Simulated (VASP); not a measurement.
# MgSe (P6_3mc) in VASP: further runs

Aim: see how the results for MgSe move with the level of theory and the settings. Levels: PBEsol, PBE. Tasks: single point.

All numbers are computed with VASP 6.6.1; they aren't measurements. Logs are shortened: lines on timing, memory, paths and dates and some standing lists are left out, and cuts for length are marked.

## Step 1: The cell of the first run

Symmetry: P6_3mc, No. 186, hexagonal system. Conventional cell: a = 4.219 Å, b = 4.219 Å, c = 6.819 Å, α = 90.00°, β = 90.00°, γ = 120.00°. Mg (site symmetry 3m) has 4 Se at 2.57 to 2.58 Å within 3.4 Å. Se (site symmetry 3m) has 4 Mg at 2.57 to 2.58 Å within 3.4 Å.

## Step 2: Single point, PBEsol (z stretched by +0.5 %, x and y held)

Contents of INCAR:

```
SYSTEM = MgSe
PREC = Accurate
ENCUT = 600
EDIFF = 1E-6
ISMEAR = 0
SIGMA = 0.01
LREAL = .False.
LASPH = .True.
NELM = 120
ALGO = Normal
ISIF = 2
LWAVE = .False.
LCHARG = .False.
GGA = PS
NBANDS = 16
GGA_COMPAT = .False.
```

Contents of KPOINTS:

```
Automatic mesh
0
Gamma
  6 6 4
  0 0 0
```

Contents of POSCAR:

```
MgSe
1.0
    4.2194985560      0.0000000000      0.0000000000
   -2.1097492780      3.6541929407      0.0000000000
    0.0000000000      0.0000000000      6.8186262895
Mg Se
2 2
Direct
    0.6666666667      0.3333333333      0.4981920664
    0.3333333333      0.6666666667      0.9981920664
    0.6666666667      0.3333333333      0.8768079336
    0.3333333333      0.6666666667      0.3768079336
```

Potentials or basis: VASP PAW PBE potentials, release 64 (Mg, Se).

The run is started by

```sh
$ cat potpaw_PBE.64/Mg/POTCAR potpaw_PBE.64/Se/POTCAR > POTCAR
$ mpirun -np 1 vasp_std > vasp.out
```

OUTCAR:

```text
SYSTEM = MgSe
   PREC = Accurate
   ENCUT = 600
   EDIFF = 1E-6
   ISMEAR = 0
   LREAL = .False.
   LASPH = .True.
   NELM = 120
   ISIF = 2
   GGA = PS

 ion  position               nearest neighbor table
   1  0.667  0.333  0.498-   4 2.57   4 2.57   4 2.57   3 2.58
   2  0.333  0.667  0.998-   3 2.57   3 2.57   3 2.57   4 2.58
   3  0.667  0.333  0.877-   2 2.57   2 2.57   2 2.57   1 2.58
   4  0.333  0.667  0.377-   1 2.57   1 2.57   1 2.57   2 2.58

  LATTYP: Found a hexagonal cell.
 ALAT       =     4.2194985560
 C/A-ratio  =     1.6159802401

  Lattice vectors:

 A1 = (   4.2194985560,   0.0000000000,   0.0000000000)
 A2 = (  -2.1097492780,   3.6541929407,   0.0000000000)
 A3 = (   0.0000000000,   0.0000000000,   6.8186262895)

Analysis of symmetry for initial positions (statically):
=====================================================================
 Subroutine PRICEL returns:
 Original cell was already a primitive cell.

 Routine SETGRP: Setting up the symmetry group for a
 hexagonal supercell.

 Subroutine GETGRP returns: Found 12 space group operations
 (whereof  6 operations were pure point group operations)
 out of a pool of 24 trial point group operations.

The static configuration has the point symmetry C_3v.
 The point group associated with its full space group is C_6v.

Analysis of symmetry for dynamics (positions and initial velocities):
=====================================================================
 Subroutine PRICEL returns:
 Original cell was already a primitive cell.

 Routine SETGRP: Setting up the symmetry group for a
 hexagonal supercell.

 Subroutine GETGRP returns: Found 12 space group operations
 (whereof  6 operations were pure point group operations)
 out of a pool of 24 trial point group operations.

The dynamic configuration has the point symmetry C_3v.
 The point group associated with its full space group is C_6v.

 Subroutine INISYM returns: Found 12 space group operations
 (whereof  6 operations are pure point group operations),
 and found     1 'primitive' translations

----------------------------------------------------------------------------------------

                                     Primitive cell

  volume of cell :     105.1355

  direct lattice vectors                    reciprocal lattice vectors
     4.219498556  0.000000000  0.000000000     0.236994986  0.136829119  0.000000000
    -2.109749278  3.654192941  0.000000000     0.000000000  0.273658238  0.000000000
     0.000000000  0.000000000  6.818626290     0.000000000  0.000000000  0.146657106

  length of vectors
     4.219498556  4.219498556  6.818626290     0.273658238  0.273658238  0.146657106

  position of ions in fractional coordinates (direct lattice)
     0.666666667  0.333333333  0.498192066
     0.333333333  0.666666667  0.998192066
     0.666666667  0.333333333  0.876807934
     0.333333333  0.666666667  0.376807934

  ion indices of the primitive-cell ions
   primitive index   ion index
                 1           1
                 2           2
                 3           3
                 4           4

----------------------------------------------------------------------------------------

 KPOINTS: Automatic mesh

Automatic generation of k-mesh.
 Grid dimensions read from file:
 generate k-points for:    6    6    4

 Generating k-lattice:

  Cartesian coordinates                     Fractional coordinates (reciprocal lattice)
     0.039499164  0.022804853  0.000000000     0.166666667  0.000000000  0.000000000
     0.000000000  0.045609706  0.000000000     0.000000000  0.166666667  0.000000000
     0.000000000  0.000000000  0.036664277     0.000000000  0.000000000  0.250000000

  Length of vectors
     0.045609706  0.045609706  0.036664277

  Shift w.r.t. Gamma in fractional coordinates (k-lattice)
     0.000000000  0.000000000  0.000000000

 Subroutine IBZKPT returns following result:
 ===========================================

 Found     21 irreducible k-points:

 Following reciprocal coordinates:
            Coordinates               Weight
  0.000000  0.000000  0.000000      1.000000
  0.166667 -0.000000  0.000000      6.000000
  0.333333  0.000000  0.000000      6.000000
  0.500000 -0.000000  0.000000      3.000000
  0.166667  0.166667  0.000000      6.000000
  0.333333  0.166667  0.000000     12.000000
[... 13 lines left out ...]
  0.333333  0.166667  0.500000     12.000000
  0.333333  0.333333  0.500000      2.000000
   k-points           NKPTS =     21   k-points in BZ     NKDIM =     21   number of bands    NBANDS=     16
   number of dos      NEDOS =    301   number of ions     NIONS =      4
   total plane-waves  NPLWV =  69984
   dimension x,y,z NGX =    36 NGY =   36 NGZ =   54
   dimension x,y,z NGXF=    72 NGYF=   72 NGZF=  108
   ions per type =               2   2
   NGX,Y,Z   is equivalent  to a cutoff of  14.18, 14.18, 13.17 a.u.
   NGXF,Y,Z  is equivalent  to a cutoff of  28.37, 28.37, 26.33 a.u.
 SYSTEM =  MgSe
   PREC   = accura    normal or accurate (medium, high low for compatibility)
   ISTART =      0    job   : 0-new  1-cont  2-samecut
   ICHARG =      2    charge: 1-file 2-atom 10-const
   ISPIN  =      1    spin polarized calculation?
   LNONCOLLINEAR =      F non collinear calculations
   LSORBIT =      F    spin-orbit coupling
   LASPH  =      T    aspherical Exc in radial PAW
   ENCUT  =  600.0 eV  44.10 Ry    6.64 a.u.   8.43  8.43 13.62*2*pi/ulx,y,z
   NELM   =    120;   NELMIN=  2; NELMDL= -5     # of ELM steps
   EDIFF  = 0.1E-05   stopping-criterion for ELM
   LREAL  =      F    real-space projection
   EDIFFG = 0.1E-04   stopping-criterion for IOM
   NSW    =      0    number of steps for IOM
   IBRION =     -1    ionic relax: 0-MD 1-quasi-New 2-CG
   NFREE  =      0    steps in history (QN), initial steepest desc. (CG)
   ISIF   =      2    stress and relaxation
   ISYM   =      2    0-nonsym 1-usesym 2-fastsym
   POTIM  = 0.5000    time-step for ionic-motion
   TEBEG  =    0.0;   TEEND  =   0.0 temperature during run
   PSTRESS=    0.0 pullay stress
   NELECT =      16.0000    total number of electrons
   NUPDOWN=      -1.0000    fix difference up-down
   EMIN   =  10.00;   EMAX   =-10.00  energy-range for DOS
   EFERMI =   0.00;   METHOD = LEGACY
   ISMEAR =     0;   SIGMA  =   0.01  broadening in eV -4-tet -1-fermi 0-gaus
   EFERMI_NEDOS =   21; number of points for ismear=-14 and -15
   IALGO  =     38    algorithm
   IMIX   =      4    mixing-type and parameters
     AMIX     =   0.40;   BMIX     =  1.00
     AMIX_MAG =   1.60;   BMIX_MAG =  1.00
  volume/ion in A,a.u.               =      26.28       177.37
  Fermi-wavevector in a.u.,A,eV,Ry     =   0.874041  1.651698 10.394137  0.763947
  Thomas-Fermi vector in A             =   1.993516
   LORBIT       =      0    0 simple, 1 ext, 2 COOP (PROOUT), +10 PAW based schemes
   GGA     = PS    functional components
   LHFCALC =     F    Hartree Fock is set to
   AEXX    =    0.0000 exact exchange contribution
   IVDW    =     0    specifies the selected vdW correction
   LEPSILON=     F    determine dielectric tensor
   LRPA    =     F    only Hartree local field effects (RPA)
 non-spin polarized calculation
 Gauss-broadening in eV      SIGMA  =   0.01
  energy-cutoff  :      600.00
  volume of cell :      105.14
 maximum number of plane-waves:      3556
 NGX is ok and might be reduce to    36
   NGX = 17   NGY = 17   NGZ = 27

 number of electron      15.9999999 magnetization

 Free energy of the ion-electron system (eV)
  ---------------------------------------------------
  ext. energy  EPLUGINS =         0.00000000
  ---------------------------------------------------
  free energy    TOTEN  =       -16.03365448 eV

  energy without entropy =      -16.03365448  energy(sigma->0) =      -16.03365448

 E-fermi :   0.7381     XC(G=0):  -8.3456

 val. band max:        0.6436744183   @ k =   0.0000   0.0000   0.0000
 cond. band min:       3.1646021250   @ k =   0.0000   0.0000   0.0000
 fundamental gap:      2.5209277067
 Fermi energy:         0.7381433134

 k-point     1 :       0.0000    0.0000    0.0000
  band No.  band energies     occupation
      1     -11.0504      2.00000
      2     -10.4671      2.00000
      3      -2.6520      2.00000
      4       0.1396      2.00000
      5       0.1396      2.00000
      6       0.5815      2.00000
[... 8 lines left out ...]
     15       8.4064      0.00000
     16       9.2677      0.00000

 k-point     2 :       0.1667   -0.0000    0.0000
  band No.  band energies     occupation
      1     -10.9380      2.00000
      2     -10.4114      2.00000
      3      -2.4480      2.00000
      4      -0.7020      2.00000
      5      -0.3405      2.00000
      6      -0.0830      2.00000
[... 8 lines left out ...]
     15       8.3947      0.00000
     16       8.7639      0.00000

 k-point     3 :       0.3333    0.0000    0.0000
  band No.  band energies     occupation
      1     -10.6740      2.00000
      2     -10.3166      2.00000
      3      -2.0704      2.00000
      4      -1.7402      2.00000
      5      -1.4196      2.00000
      6      -0.4321      2.00000
[... 8 lines left out ...]
     15       8.6464      0.00000
     16       9.9522      0.00000

 k-point     4 :       0.5000   -0.0000    0.0000
  band No.  band energies     occupation
      1     -10.4963      2.00000
      2     -10.3020      2.00000
      3      -2.4360      2.00000
      4      -1.9113      2.00000
      5      -1.3022      2.00000
      6      -0.5795      2.00000
[... 8 lines left out ...]
     15       8.9211      0.00000
     16      10.5546      0.00000
[... 267 lines left out ...]
 k-point    19 :       0.1667    0.1667    0.5000
  band No.  band energies     occupation
      1     -10.5499      2.00000
      2     -10.5499      2.00000
      3      -1.9053      2.00000
      4      -1.9053      2.00000
      5      -0.3929      2.00000
      6      -0.3929      2.00000
[... 8 lines left out ...]
     15       8.8339      0.00000
     16       8.8339      0.00000

 k-point    20 :       0.3333    0.1667    0.5000
  band No.  band energies     occupation
      1     -10.3990      2.00000
      2     -10.3990      2.00000
      3      -2.3374      2.00000
      4      -2.3374      2.00000
      5      -0.8057      2.00000
      6      -0.8057      2.00000
[... 8 lines left out ...]
     15       9.3566      0.00000
     16       9.3566      0.00000

 k-point    21 :       0.3333    0.3333    0.5000
  band No.  band energies     occupation
      1     -10.3472      2.00000
      2     -10.3472      2.00000
      3      -2.2373      2.00000
      4      -2.2373      2.00000
      5      -1.3602      2.00000
      6      -1.3602      2.00000
[... 8 lines left out ...]
     15       9.3219      0.00000
     16       9.3219      0.00000

------------------------ aborting loop because EDIFF is reached ----------------------------------------

  FORCE on cell =-STRESS in cart. coord.  units (eV):
  Direction    XX          YY          ZZ          XY          YZ          ZX
  --------------------------------------------------------------------------------------
  -------------------------------------------------------------------------------------
  Total       -0.1010644     -0.1010644     -0.2273389      0.0000000     -0.0000000      0.0000000
  in kB       -1.5401385     -1.5401385     -3.4644566      0.0000000     -0.0000000      0.0000000
  external PRESSURE =      -2.1815778 kB  Pullay stress =       0.0000000 kB

 VOLUME and BASIS-vectors are now :
 -----------------------------------------------------------------------------
  energy-cutoff  :      600.00
  volume of cell :      105.14
      direct lattice vectors                 reciprocal lattice vectors
     4.219498556  0.000000000  0.000000000     0.236994986  0.136829119  0.000000000
    -2.109749278  3.654192941  0.000000000     0.000000000  0.273658238  0.000000000
     0.000000000  0.000000000  6.818626290     0.000000000  0.000000000  0.146657106

 POSITION                                       TOTAL-FORCE (eV/Angst)
 -----------------------------------------------------------------------------------
      2.10975      1.21806      3.39699        -0.000000      0.000000      0.000266
     -0.00000      2.43613      6.80630        -0.000000     -0.000000      0.000266
      2.10975      1.21806      5.97863         0.000000     -0.000000     -0.000266
     -0.00000      2.43613      2.56931        -0.000000      0.000000     -0.000266
 -----------------------------------------------------------------------------------
    total drift:                               -0.000000     -0.000000     -0.000295

  FREE ENERGIE OF THE ION-ELECTRON SYSTEM (eV)
  ---------------------------------------------------
  free  energy   TOTEN  =       -16.0336544756 eV

  energy  without entropy=      -16.0336544756  energy(sigma->0) =      -16.03365448
```

Run time: 19 s. Hardware: 1 thread of Intel Xeon 6975P-C (Granite Rapids), shared host; peak memory 0.25 GiB.

Results:

- Free energy: -16.0337 eV
- Pressure: -0.2 GPa
- Band gap on the k mesh: 2.52 eV

Stress tensor (GPa, compression positive):
```
-0.15  0.00  0.00
 0.00 -0.15  0.00
 0.00  0.00 -0.35
```

Levels at points of the mesh, in eV from the valence-band top:
```
           k point  band 5  band 6  band 7  band 8  band 9  band 10  band 11  band 12
(0.00, 0.00, 0.00)   -0.50   -0.06   -0.06    0.00    2.52     3.83     6.73     6.73
(0.50, 0.00, 0.00)   -1.95   -1.22   -0.97   -0.44    4.07     4.56     5.05     6.79
(0.00, 0.00, 0.50)   -0.29   -0.29   -0.29   -0.29    4.07     4.07     6.87     6.87
(0.50, 0.00, 0.50)   -0.87   -0.87   -0.85   -0.85    3.93     3.93     5.50     5.50
```

Caveat: the cell differs from its parent crystal (z stretched by +0.5 %, x and y held); the PAW data sets were made with another functional, which shifts forces and pressure a little.

(Part 1 of 2 ends here.)
